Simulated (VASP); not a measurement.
# BeSe2 (P6/mmm) in VASP: further runs

The runs below take BeSe2 through single point, with PBE.

Program: VASP 6.6.1. These are calculated values, not measurements. Logs are shortened: lines on timing, memory, paths and dates and some standing lists are left out, and cuts for length are marked.

### 1 The cell of the first run

It takes space group P6/mmm (No. 191, hexagonal). Conventional cell: a = 4.600 Å, b = 4.600 Å, c = 3.178 Å, α = 90.00°, β = 90.00°, γ = 120.00°. Be (site symmetry 6/mmm) has 12 Se at 3.10 Å and 2 Be at 3.18 Å within 4.1 Å. Within 3.5 Å of Se (site symmetry -6m2) lie 5 Se at 2.66 to 3.18 Å and 6 Be at 3.10 Å.

The cell was built from a structure type or drawn by symmetry, and may not be a known phase.

### 2 Single point, PBE

INCAR

```
SYSTEM = BeSe2
PREC = Accurate
ENCUT = 600
EDIFF = 1E-6
ISMEAR = 0
SIGMA = 0.2
LREAL = .FALSE.
LASPH = .TRUE.
NELM = 120
ALGO = Normal
ISIF = 2
LWAVE = .FALSE.
LCHARG = .FALSE.
GGA = PE
NBANDS = 14
GGA_COMPAT = .FALSE.
```

KPOINTS

```
regular mesh
0
G
  5 5 5
  0 0 0
```

POSCAR

```
BeSe2
1.0
    4.6002290511      0.0000000000      0.0000000000
   -2.3001145256      3.9839152215      0.0000000000
    0.0000000000      0.0000000000      3.1780726328
Be Se
1 2
Direct
    0.0000000000      0.0000000000      0.0000000000
    0.3333333333      0.6666666667      0.5000000000
    0.6666666667      0.3333333333      0.5000000000
```

Potentials or basis: VASP PAW PBE potentials, release 64 (Be, Se).

On the command line:

```console
> cat potpaw_PBE.64/Be/POTCAR potpaw_PBE.64/Se/POTCAR > POTCAR
> mpirun -np 1 vasp_std > vasp.out
```

OUTCAR:

```text
SYSTEM = BeSe2
   PREC = Accurate
   ENCUT = 600
   EDIFF = 1E-6
   ISMEAR = 0
   LREAL = .FALSE.
   LASPH = .TRUE.
   NELM = 120
   ISIF = 2
   GGA = PE

 ion  position               nearest neighbor table
   1  0.000  0.000  0.000-
   2  0.333  0.667  0.500-   3 2.66   3 2.66   3 2.66
   3  0.667  0.333  0.500-   2 2.66   2 2.66   2 2.66

  LATTYP: Found a hexagonal cell.
 ALAT       =     4.6002290511
 C/A-ratio  =     0.6908509549

  Lattice vectors:

 A1 = (   4.6002290511,   0.0000000000,   0.0000000000)
 A2 = (  -2.3001145256,   3.9839152215,   0.0000000000)
 A3 = (   0.0000000000,   0.0000000000,   3.1780726328)

Analysis of symmetry for initial positions (statically):
=====================================================================
 Subroutine PRICEL returns:
 Original cell was already a primitive cell.

 Routine SETGRP: Setting up the symmetry group for a
 hexagonal supercell.

 Subroutine GETGRP returns: Found 24 space group operations
 (whereof 24 operations were pure point group operations)
 out of a pool of 24 trial point group operations.

The static configuration has the point symmetry D_6h.

Analysis of symmetry for dynamics (positions and initial velocities):
=====================================================================
 Subroutine PRICEL returns:
 Original cell was already a primitive cell.

 Routine SETGRP: Setting up the symmetry group for a
 hexagonal supercell.

 Subroutine GETGRP returns: Found 24 space group operations
 (whereof 24 operations were pure point group operations)
 out of a pool of 24 trial point group operations.

The dynamic configuration has the point symmetry D_6h.

 Subroutine INISYM returns: Found 24 space group operations
 (whereof 24 operations are pure point group operations),
 and found     1 'primitive' translations

----------------------------------------------------------------------------------------

                                     Primitive cell

  volume of cell :      58.2443

  direct lattice vectors                    reciprocal lattice vectors
     4.600229051  0.000000000  0.000000000     0.217380480  0.125504679  0.000000000
    -2.300114526  3.983915222  0.000000000     0.000000000  0.251009357  0.000000000
     0.000000000  0.000000000  3.178072633     0.000000000  0.000000000  0.314656119

  length of vectors
     4.600229051  4.600229051  3.178072633     0.251009357  0.251009357  0.314656119

  position of ions in fractional coordinates (direct lattice)
     0.000000000  0.000000000  0.000000000
     0.333333333  0.666666667  0.500000000
     0.666666667  0.333333333  0.500000000

  ion indices of the primitive-cell ions
   primitive index   ion index
                 1           1
                 2           2
                 3           3

----------------------------------------------------------------------------------------

 KPOINTS: regular mesh

Automatic generation of k-mesh.
 Grid dimensions read from file:
 generate k-points for:    5    5    5

 Generating k-lattice:

  Cartesian coordinates                     Fractional coordinates (reciprocal lattice)
     0.043476096  0.025100936  0.000000000     0.200000000 -0.000000000  0.000000000
     0.000000000  0.050201871  0.000000000     0.000000000  0.200000000  0.000000000
     0.000000000  0.000000000  0.062931224     0.000000000  0.000000000  0.200000000

  Length of vectors
     0.050201871  0.050201871  0.062931224

  Shift w.r.t. Gamma in fractional coordinates (k-lattice)
     0.000000000  0.000000000  0.000000000

 Subroutine IBZKPT returns following result:
 ===========================================

 Found     15 irreducible k-points:

 Following reciprocal coordinates:
            Coordinates               Weight
  0.000000  0.000000  0.000000      1.000000
  0.200000  0.000000  0.000000      6.000000
  0.400000  0.000000  0.000000      6.000000
  0.200000  0.200000  0.000000      6.000000
  0.400000  0.200000  0.000000      6.000000
  0.000000  0.000000  0.200000      2.000000
  0.200000  0.000000  0.200000     12.000000
  0.400000  0.000000  0.200000     12.000000
  0.200000  0.200000  0.200000     12.000000
  0.400000  0.200000  0.200000     12.000000
  0.000000  0.000000  0.400000      2.000000
  0.200000  0.000000  0.400000     12.000000
  0.400000  0.000000  0.400000     12.000000
  0.200000  0.200000  0.400000     12.000000
  0.400000  0.200000  0.400000     12.000000
   k-points           NKPTS =     15   k-points in BZ     NKDIM =     15   number of bands    NBANDS=     14
   number of dos      NEDOS =    301   number of ions     NIONS =      3
   total plane-waves  NPLWV =  44800
   dimension x,y,z NGX =    40 NGY =   40 NGZ =   28
   dimension x,y,z NGXF=    80 NGYF=   80 NGZF=   56
   ions per type =               1   2
   NGX,Y,Z   is equivalent  to a cutoff of  14.46, 14.46, 14.65 a.u.
   NGXF,Y,Z  is equivalent  to a cutoff of  28.91, 28.91, 29.29 a.u.
 SYSTEM =  BeSe2
   PREC   = accura    normal or accurate (medium, high low for compatibility)
   ISTART =      0    job   : 0-new  1-cont  2-samecut
   ICHARG =      2    charge: 1-file 2-atom 10-const
   ISPIN  =      1    spin polarized calculation?
   LNONCOLLINEAR =      F non collinear calculations
   LSORBIT =      F    spin-orbit coupling
   LASPH  =      T    aspherical Exc in radial PAW
   ENCUT  =  600.0 eV  44.10 Ry    6.64 a.u.   9.19  9.19  6.35*2*pi/ulx,y,z
   NELM   =    120;   NELMIN=  2; NELMDL= -5     # of ELM steps
   EDIFF  = 0.1E-05   stopping-criterion for ELM
   LREAL  =      F    real-space projection
   EDIFFG = 0.1E-04   stopping-criterion for IOM
   NSW    =      0    number of steps for IOM
   IBRION =     -1    ionic relax: 0-MD 1-quasi-New 2-CG
   NFREE  =      0    steps in history (QN), initial steepest desc. (CG)
   ISIF   =      2    stress and relaxation
   ISYM   =      2    0-nonsym 1-usesym 2-fastsym
   POTIM  = 0.5000    time-step for ionic-motion
   TEBEG  =    0.0;   TEEND  =   0.0 temperature during run
   PSTRESS=    0.0 pullay stress
   NELECT =      14.0000    total number of electrons
   NUPDOWN=      -1.0000    fix difference up-down
   EMIN   =  10.00;   EMAX   =-10.00  energy-range for DOS
   EFERMI =   0.00;   METHOD = LEGACY
   ISMEAR =     0;   SIGMA  =   0.20  broadening in eV -4-tet -1-fermi 0-gaus
   EFERMI_NEDOS =   21; number of points for ismear=-14 and -15
   IALGO  =     38    algorithm
   IMIX   =      4    mixing-type and parameters
     AMIX     =   0.40;   BMIX     =  1.00
     AMIX_MAG =   1.60;   BMIX_MAG =  1.00
  volume/ion in A,a.u.               =      19.41       131.02
  Fermi-wavevector in a.u.,A,eV,Ry     =   1.017887  1.923528 14.096924  1.036095
  Thomas-Fermi vector in A             =   2.151314
   LORBIT       =      0    0 simple, 1 ext, 2 COOP (PROOUT), +10 PAW based schemes
   GGA     = PE    functional components
   LHFCALC =     F    Hartree Fock is set to
   AEXX    =    0.0000 exact exchange contribution
   IVDW    =     0    specifies the selected vdW correction
   LEPSILON=     F    determine dielectric tensor
   LRPA    =     F    only Hartree local field effects (RPA)
 non-spin polarized calculation
 Gauss-broadening in eV      SIGMA  =   0.20
  energy-cutoff  :      600.00
  volume of cell :       58.24
 maximum number of plane-waves:      1963
 NGX is ok and might be reduce to    40
   NGX = 19   NGY = 19   NGZ = 13

 number of electron      13.9999999 magnetization

 Free energy of the ion-electron system (eV)
  ---------------------------------------------------
  ext. energy  EPLUGINS =         0.00000000
  ---------------------------------------------------
  free energy    TOTEN  =        -8.02787472 eV

  energy without entropy =       -7.97829818  energy(sigma->0) =       -8.00308645

 E-fermi :   4.7878     XC(G=0):  -9.8216

 val. band max:        4.7827621859   @ k =   0.4000   0.0000   0.4000
 cond. band min:       4.8797387603   @ k =   0.2000   0.2000   0.4000
 fundamental gap:      0.0969765744
 Fermi energy:         4.7878163814

 k-point     1 :       0.0000    0.0000    0.0000
  band No.  band energies     occupation
      1     -11.1129      2.00000
      2      -6.4012      2.00000
      3      -0.4995      2.00000
      4      -0.4995      2.00000
      5       2.4065      2.00000
      6       2.4065      2.00000
      7       3.1150      2.00000
      8       3.6122      2.00000
      9       7.1095      0.00000
     10      10.0786      0.00000
     11      11.1451      0.00000
     12      11.1451      0.00000
     13      11.6040      0.00000
     14      16.6912      0.00000

 k-point     2 :       0.2000    0.0000    0.0000
  band No.  band energies     occupation
      1     -10.8495      2.00000
      2      -7.1043      2.00000
      3      -0.9970      2.00000
      4      -0.4336      2.00000
      5       2.0055      2.00000
      6       3.5075      2.00000
      7       3.8640      2.00000
      8       5.1816      0.00537
      9       6.7284      0.00000
     10       9.7948      0.00000
     11      10.5638      0.00000
     12      10.6135      0.00000
     13      11.1850      0.00000
     14      15.0446      0.00000

 k-point     3 :       0.4000    0.0000    0.0000
  band No.  band energies     occupation
      1     -10.1740      2.00000
      2      -8.3447      2.00000
      3      -1.5204      2.00000
      4      -0.8951      2.00000
      5       3.8647      2.00000
      6       4.4997      1.95840
      7       5.6376      0.00000
      8       5.9055      0.00000
      9       6.6723      0.00000
     10       7.9927      0.00000
     11       8.8818      0.00000
     12      10.5463      0.00000
     13      12.1846      0.00000
     14      13.1094      0.00000

 k-point     4 :       0.2000    0.2000    0.0000
  band No.  band energies     occupation
      1     -10.3565      2.00000
      2      -8.0478      2.00000
      3      -2.0975      2.00000
      4       0.6041      2.00000
      5       2.0843      2.00000
      6       4.3242      1.99896
      7       5.5829      0.00000
      8       6.1345      0.00000
      9       6.6505      0.00000
     10       7.8646      0.00000
     11       9.8516      0.00000
     12      10.5664      0.00000
     13      11.6675      0.00000
     14      14.1098      0.00000

 k-point     5 :       0.4000    0.2000    0.0000
  band No.  band energies     occupation
      1      -9.7298      2.00000
      2      -8.9052      2.00000
      3      -2.6019      2.00000
      4       0.9039      2.00000
      5       3.4642      2.00000
      6       4.8886      0.47598
      7       4.9768      0.18140
      8       5.5088      0.00000
      9       7.3356      0.00000
     10       8.5749      0.00000
     11       8.8452      0.00000
[... 123 lines left out ...]
 k-point    13 :       0.4000    0.0000    0.4000
  band No.  band energies     occupation
      1      -9.2325      2.00000
      2      -7.4333      2.00000
      3      -0.6811      2.00000
      4      -0.4366      2.00000
      5       0.4816      2.00000
      6       1.2085      2.00000
      7       4.7828      1.02851
      8       5.3593      0.00005
      9       6.3168      0.00000
     10       6.9235      0.00000
     11       7.8410      0.00000
     12       9.7912      0.00000
     13      12.8955      0.00000
     14      14.3301      0.00000

 k-point    14 :       0.2000    0.2000    0.4000
  band No.  band energies     occupation
      1      -9.4111      2.00000
      2      -7.1454      2.00000
      3      -0.9612      2.00000
      4      -0.8279      2.00000
      5       1.5218      2.00000
      6       1.7788      2.00000
      7       3.3515      2.00000
      8       4.8797      0.51570
      9       6.6194      0.00000
     10       7.7653      0.00000
     11       7.8995      0.00000
     12       9.0114      0.00000
     13      12.4875      0.00000
     14      14.3584      0.00000

 k-point    15 :       0.4000    0.2000    0.4000
  band No.  band energies     occupation
      1      -8.7972      2.00000
      2      -7.9855      2.00000
      3      -1.3555      2.00000
      4      -0.1734      2.00000
      5       0.6268      2.00000
      6       2.1584      2.00000
      7       4.0869      2.00000
      8       4.5890      1.84013
      9       6.6123      0.00000
     10       7.8027      0.00000
     11       8.0017      0.00000
     12       9.5213      0.00000
     13      13.3255      0.00000
     14      14.5480      0.00000

------------------------ aborting loop because EDIFF is reached ----------------------------------------

  FORCE on cell =-STRESS in cart. coord.  units (eV):
  Direction    XX          YY          ZZ          XY          YZ          ZX
  --------------------------------------------------------------------------------------
  -------------------------------------------------------------------------------------
  Total        0.1614844      0.1614844     -0.2653364     -0.0000000      0.0000000     -0.0000000
  in kB        4.4420942      4.4420942     -7.2988436     -0.0000000      0.0000000     -0.0000000
  external PRESSURE =       0.5284482 kB  Pullay stress =       0.0000000 kB

 VOLUME and BASIS-vectors are now :
 -----------------------------------------------------------------------------
  energy-cutoff  :      600.00
  volume of cell :       58.24
      direct lattice vectors                 reciprocal lattice vectors
     4.600229051  0.000000000  0.000000000     0.217380480  0.125504679  0.000000000
    -2.300114526  3.983915222  0.000000000     0.000000000  0.251009357  0.000000000
     0.000000000  0.000000000  3.178072633     0.000000000  0.000000000  0.314656119

 POSITION                                       TOTAL-FORCE (eV/Angst)
 -----------------------------------------------------------------------------------
      0.00000      0.00000      0.00000        -0.000000      0.000000      0.000000
     -0.00000      2.65594      1.58904        -0.000000      0.000000      0.000000
      2.30011      1.32797      1.58904         0.000000      0.000000      0.000000
 -----------------------------------------------------------------------------------
    total drift:                                0.000000     -0.000000      0.000000

  FREE ENERGIE OF THE ION-ELECTRON SYSTEM (eV)
  ---------------------------------------------------
  free  energy   TOTEN  =        -8.0278747195 eV

  energy  without entropy=       -7.9782981801  energy(sigma->0) =       -8.00308645
```

Wall time 11 s (1 thread of AMD EPYC 9R45 (Zen 5), shared host); peak memory 0.17 GiB.

What came out:

* Free energy: -8.0279 eV
* Pressure: 0.1 GPa
* Band gap on the k mesh: zero (bands 7 and 8 overlap by 2.03 eV)

Stress tensor (GPa, compression positive):
```
 0.44  0.00  0.00
 0.00  0.44  0.00
 0.00  0.00 -0.73
```

Levels at points of the mesh, in eV from the Fermi level:
| k point | band 5 | band 6 | band 7 | band 8 | band 9 | band 10 |
| --- | --- | --- | --- | --- | --- | --- |
| (0.00, 0.00, 0.00) | -2.38 | -2.38 | -1.67 | -1.18 | 2.32 | 5.29 |

Caveat: the k points lie up to 0.40 Å⁻¹ apart, too coarse for converged energies and pressures of a metal.

[end of part 1 of 2]
